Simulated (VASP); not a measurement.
# Ga (Fm-3m) in VASP: a series of runs

Runs on Ga. Level: PBE. Tasks: single point, relaxation of cell and atoms.

Everything below comes from runs of VASP 6.6.1. Logs are shortened: lines on timing, memory, paths and dates and some standing lists are left out, and cuts for length are marked.

**1. The cell of the first run**

The structure is cubic, space group Fm-3m (No. 225). Conventional cell: a = 4.183 Å, b = 4.183 Å, c = 4.183 Å, α = 90.00°, β = 90.00°, γ = 90.00°. Ga (site symmetry m-3m) has 12 Ga at 2.96 Å within 3.9 Å.

**2. Single point, PBE**

Input file INCAR:

```
SYSTEM = Ga
PREC = Accurate
ENCUT = 520
EDIFF = 1E-6
ISMEAR = 0
SIGMA = 0.1
LREAL = .False.
LASPH = .True.
NELM = 80
ALGO = Fast
ISIF = 2
LWAVE = .False.
LCHARG = .True.
GGA = PE
LELF = .True.
LVHAR = .True.
NBANDS = 12
```

Input file KPOINTS:

```
Automatic mesh
0
Gamma
  6 6 6
  0 0 0
```

Input file POSCAR:

```
Ga
1.0
    0.0000000000      2.0916244283      2.0916244283
    2.0916244283      0.0000000000      2.0916244283
    2.0916244283      2.0916244283      0.0000000000
Ga
1
Direct
    0.0000000000      0.0000000000      0.0000000000
```

Potentials or basis: VASP PAW PBE potentials, release 64 (Ga_d).

On the command line:

```bash
$ cat potpaw_PBE.64/Ga_d/POTCAR > POTCAR
$ mpirun -np 1 vasp_std > vasp.out
```

OUTCAR:

```text
SYSTEM = Ga
   PREC = Accurate
   ENCUT = 520
   EDIFF = 1E-6
   ISMEAR = 0
   LREAL = .False.
   LASPH = .True.
   NELM = 80
   ISIF = 2
   GGA = PE

 ion  position               nearest neighbor table
   1  0.000  0.000  0.000-

  LATTYP: Found a face centered cubic cell.
 ALAT       =     4.1832488566

  Lattice vectors:

 A1 = (   0.0000000000,   2.0916244283,   2.0916244283)
 A2 = (   2.0916244283,   0.0000000000,   2.0916244283)
 A3 = (   2.0916244283,   2.0916244283,   0.0000000000)

Analysis of symmetry for initial positions (statically):
=====================================================================
 Subroutine PRICEL returns:
 Original cell was already a primitive cell.

 Routine SETGRP: Setting up the symmetry group for a
 face centered cubic supercell.

 Subroutine GETGRP returns: Found 48 space group operations
 (whereof 48 operations were pure point group operations)
 out of a pool of 48 trial point group operations.

The static configuration has the point symmetry O_h .

Analysis of symmetry for dynamics (positions and initial velocities):
=====================================================================
 Subroutine PRICEL returns:
 Original cell was already a primitive cell.

 Routine SETGRP: Setting up the symmetry group for a
 face centered cubic supercell.

 Subroutine GETGRP returns: Found 48 space group operations
 (whereof 48 operations were pure point group operations)
 out of a pool of 48 trial point group operations.

The dynamic configuration has the point symmetry O_h .

 Subroutine INISYM returns: Found 48 space group operations
 (whereof 48 operations are pure point group operations),
 and found     1 'primitive' translations

----------------------------------------------------------------------------------------

                                     Primitive cell

  volume of cell :      18.3013

  direct lattice vectors                    reciprocal lattice vectors
     0.000000000  2.091624428  2.091624428    -0.239048652  0.239048652  0.239048652
     2.091624428  0.000000000  2.091624428     0.239048652 -0.239048652  0.239048652
     2.091624428  2.091624428  0.000000000     0.239048652  0.239048652 -0.239048652

  length of vectors
     2.958003634  2.958003634  2.958003634     0.414044411  0.414044411  0.414044411

  position of ions in fractional coordinates (direct lattice)
     0.000000000  0.000000000  0.000000000

  ion indices of the primitive-cell ions
   primitive index   ion index
                 1           1

[... 74 lines left out ...]
   NUPDOWN=      -1.0000    fix difference up-down
   EMIN   =  10.00;   EMAX   =-10.00  energy-range for DOS
   EFERMI =   0.00;   METHOD = LEGACY
   ISMEAR =     0;   SIGMA  =   0.10  broadening in eV -4-tet -1-fermi 0-gaus
   EFERMI_NEDOS =   21; number of points for ismear=-14 and -15
   IALGO  =     68    algorithm
   IMIX   =      4    mixing-type and parameters
     AMIX     =   0.40;   BMIX     =  1.00
     AMIX_MAG =   1.60;   BMIX_MAG =  1.00
  volume/ion in A,a.u.               =      18.30       123.50
  Fermi-wavevector in a.u.,A,eV,Ry     =   1.460704  2.760330 29.030158  2.133656
  Thomas-Fermi vector in A             =   2.577122
   LORBIT       =      0    0 simple, 1 ext, 2 COOP (PROOUT), +10 PAW based schemes
   GGA     = PE    functional components
   LHFCALC =     F    Hartree Fock is set to
   AEXX    =    0.0000 exact exchange contribution
   IVDW    =     0    specifies the selected vdW correction
   LEPSILON=     F    determine dielectric tensor
   LRPA    =     F    only Hartree local field effects (RPA)
 non-spin polarized calculation
 RMM-DIIS sequential band-by-band and
 Gauss-broadening in eV      SIGMA  =   0.10
  energy-cutoff  :      520.00
  volume of cell :       18.30
 maximum number of plane-waves:       531
 NGX is ok and might be reduce to    24
   NGX = 11   NGY = 11   NGZ = 11

 number of electron      12.9999999 magnetization

 Free energy of the ion-electron system (eV)
  ---------------------------------------------------
  ext. energy  EPLUGINS =         0.00000000
  ---------------------------------------------------
  free energy    TOTEN  =        -2.94341196 eV

  energy without entropy =       -2.94034620  energy(sigma->0) =       -2.94187908

 E-fermi :   5.7224     XC(G=0): -11.1796

 val. band max:        5.3578503670   @ k =  -0.3333   0.3333   0.0000
 cond. band min:       5.7372486281   @ k =  -0.3333   0.3333   0.0000
 fundamental gap:      0.3793982611
 Fermi energy:         5.7223691165

 k-point     1 :       0.0000    0.0000    0.0000
  band No.  band energies     occupation
      1      -9.1120      2.00000
      2      -9.1120      2.00000
      3      -9.1120      2.00000
      4      -8.9823      2.00000
      5      -8.9823      2.00000
      6      -5.4411      2.00000
      7      18.3986      0.00000
      8      18.3986      0.00000
      9      18.3986      0.00000
     10      21.8408      0.00000
     11      22.1920      0.00000
     12      22.1920      0.00000
[... 211 lines left out ...]
 k-point    16 :      -0.3333    0.5000    0.1667
  band No.  band energies     occupation
      1      -9.1914      2.00000
      2      -9.1728      2.00000
      3      -8.9694      2.00000
      4      -8.9289      2.00000
      5      -8.8433      2.00000
      6       4.1415      2.00000
      7       4.2882      2.00000
      8       7.3560      0.00000
      9       8.0165      0.00000
     10      19.4181      0.00000
     11      19.5455      0.00000
     12      27.8335      0.00000

------------------------ aborting loop because EDIFF is reached ----------------------------------------

  FORCE on cell =-STRESS in cart. coord.  units (eV):
  Direction    XX          YY          ZZ          XY          YZ          ZX
  --------------------------------------------------------------------------------------
  -------------------------------------------------------------------------------------
  Total        0.0268439      0.0268439      0.0268439     -0.0000000      0.0000000     -0.0000000
  in kB        2.3500359      2.3500359      2.3500359     -0.0000000      0.0000000     -0.0000000
  external PRESSURE =       2.3500359 kB  Pullay stress =       0.0000000 kB

 VOLUME and BASIS-vectors are now :
 -----------------------------------------------------------------------------
  energy-cutoff  :      520.00
  volume of cell :       18.30
      direct lattice vectors                 reciprocal lattice vectors
     0.000000000  2.091624428  2.091624428    -0.239048652  0.239048652  0.239048652
     2.091624428  0.000000000  2.091624428     0.239048652 -0.239048652  0.239048652
     2.091624428  2.091624428  0.000000000     0.239048652  0.239048652 -0.239048652

 POSITION                                       TOTAL-FORCE (eV/Angst)
 -----------------------------------------------------------------------------------
      0.00000      0.00000      0.00000        -0.000000      0.000000      0.000000
 -----------------------------------------------------------------------------------
    total drift:                               -0.000000     -0.000000     -0.000000

  FREE ENERGIE OF THE ION-ELECTRON SYSTEM (eV)
  ---------------------------------------------------
  free  energy   TOTEN  =        -2.9434119556 eV

  energy  without entropy=       -2.9403461965  energy(sigma->0) =       -2.94187908
```

OSZICAR:

```text
N       E                     dE             d eps       ncg     rms          rms(c)
DAV:   1     0.397686886635E+02    0.39769E+02   -0.68321E+03   440   0.186E+03
DAV:   2    -0.129602375674E+01   -0.41065E+02   -0.39479E+02   400   0.248E+02
DAV:   3    -0.296148753999E+01   -0.16655E+01   -0.16626E+01   448   0.425E+01
DAV:   4    -0.297430422920E+01   -0.12817E-01   -0.12815E-01   444   0.381E+00
DAV:   5    -0.297443871809E+01   -0.13449E-03   -0.13449E-03   484   0.380E-01    0.894E-01
RMM:   6    -0.294980945163E+01    0.24629E-01   -0.27481E-02   498   0.232E+00    0.467E-01
RMM:   7    -0.294399447431E+01    0.58150E-02   -0.93657E-03   539   0.101E+00    0.125E-01
RMM:   8    -0.294339961805E+01    0.59486E-03   -0.10182E-03   556   0.368E-01    0.108E-02
RMM:   9    -0.294340969933E+01   -0.10081E-04   -0.13100E-04   551   0.156E-01    0.646E-03
RMM:  10    -0.294341198305E+01   -0.22837E-05   -0.21711E-05   543   0.554E-02    0.646E-04
RMM:  11    -0.294341195564E+01    0.27410E-07   -0.18122E-06   321   0.163E-02
   1 F= -.29434120E+01 E0= -.29418791E+01  d E =-.306576E-02
```

stdout:

```text
POSCAR found type information on POSCAR Ga
 POSCAR found :  1 types and       1 ions
 scaLAPACK will be used
 LDA part: xc-table for (Slater+PW92), standard interpolation
 POSCAR, INCAR and KPOINTS ok, starting setup
 FFT: planning ... GRIDC
 FFT: planning ... GRID_SOFT
 FFT: planning ... GRID
 WAVECAR not read
 entering main loop
```

It took 7.5 s on 1 thread of Intel Xeon 8259CL, shared host; peak memory 0.13 GiB.

What came out:

| Property | Result |
| --- | --- |
| Free energy | -2.9434 eV |
| Pressure | 0.2 GPa |

Caveat: the k points lie up to 0.43 Å⁻¹ apart.

**3. Relaxation of cell and atoms, PBE**

This run uses another cell than the first one, of 64.05 Å³/atom, 3.500 times its volume.

Input file INCAR:

```
ALGO     = Normal         # electronic algorithm
EDIFF    = 1E-7           # SCF threshold, eV
EDIFFG   = -0.0325        # ionic threshold
ENCUT    = 600            # plane-wave cutoff, eV
GGA      = PE             # functional
IBRION   = 2              # ionic algorithm
ISIF     = 3              # what is computed and relaxed
ISMEAR   = 0              # smearing method
LASPH    = True           # aspherical terms in the spheres
LCHARG   = False          # write CHGCAR
LREAL    = False          # projectors in reciprocal space
LWAVE    = False          # write WAVECAR
NELM     = 60             # most SCF steps
NSW      = 90             # ionic steps
PREC     = Accurate       # precision mode
SIGMA    = 0.1            # smearing width, eV
```

Input file KPOINTS:

```
k-points
0
Gamma
  6 6 6
```

Input file POSCAR:

```
Ga
1.0
    0.0000000000      3.1756960551      3.1756960551
    3.1756960551      0.0000000000      3.1756960551
    3.1756960551      3.1756960551      0.0000000000
Ga
1
Direct
    0.0000000000      0.0000000000      0.0000000000
```

Potentials or basis: VASP PAW PBE potentials, release 64 (Ga_d).

On the command line:

```bash
$ cat potpaw_PBE.64/Ga_d/POTCAR > POTCAR
$ mpirun -np 1 vasp_std > vasp.out
```

Run time: 2.3 min. Hardware: 1 thread of Intel Xeon 8259CL, shared host; peak memory 0.24 GiB.

Results (log left out):

| Property | Result |
| --- | --- |
| Free energy | -2.9450 eV |
| Relaxed volume | 18.35 Å³/atom |
| Relaxed cell | a = 2.961 Å, b = 2.961 Å, c = 2.961 Å, α = 60.00°, β = 60.00°, γ = 60.00° |
| Space group after relaxing (to 0.05 Å) | Fm-3m (No. 225) |
| Energy gained by relaxing | 1544.2 meV/atom |
| Ionic steps | 9 |
| Pressure after relaxing | -0.1 GPa |

Step by step:
```csv
step,energy change (eV),largest force (eV/Å),pressure (GPa),volume (Å³)
1,0.0000,0.0000,-3.22,64.05
2,-0.2611,0.0000,-4.33,52.84
3,-0.9356,0.0000,-6.92,33.38
4,0.6264,0.0000,148.04,10.00
5,-1.1266,0.0000,-7.21,29.10
6,-1.5422,0.0000,1.49,17.89
7,-1.5404,0.0000,-1.79,18.97
8,-1.5422,0.0000,-1.37,18.79
9,-1.5442,0.0000,-0.11,18.35
```

Final structure:
```
CELL_PARAMETERS angstrom
0.00000 2.09363 2.09363
2.09363 0.00000 2.09363
2.09363 2.09363 0.00000
ATOMIC_POSITIONS crystal
Ga 0.00000 0.00000 0.00000
```

Levels at points of the mesh, in eV from the Fermi level:
| k point | band 3 | band 4 | band 5 | band 6 | band 7 | band 8 | band 9 | band 10 |
| --- | --- | --- | --- | --- | --- | --- | --- | --- |
| (0.00, 0.00, 0.00) | -14.83 | -14.70 | -14.70 | -11.14 | 12.65 | 12.65 | 12.65 | 16.10 |
| (0.50, 0.00, 0.00) | -14.83 | -14.59 | -14.59 | -4.86 | -3.98 | 10.21 | 10.21 | 14.85 |
| (0.50, 0.50, 0.00) | -14.60 | -14.56 | -14.56 | -2.52 | -2.17 | 5.14 | 5.14 | 8.60 |

Caveat: the volume moved by over 15 % at a fixed basis, so the end points are rough.
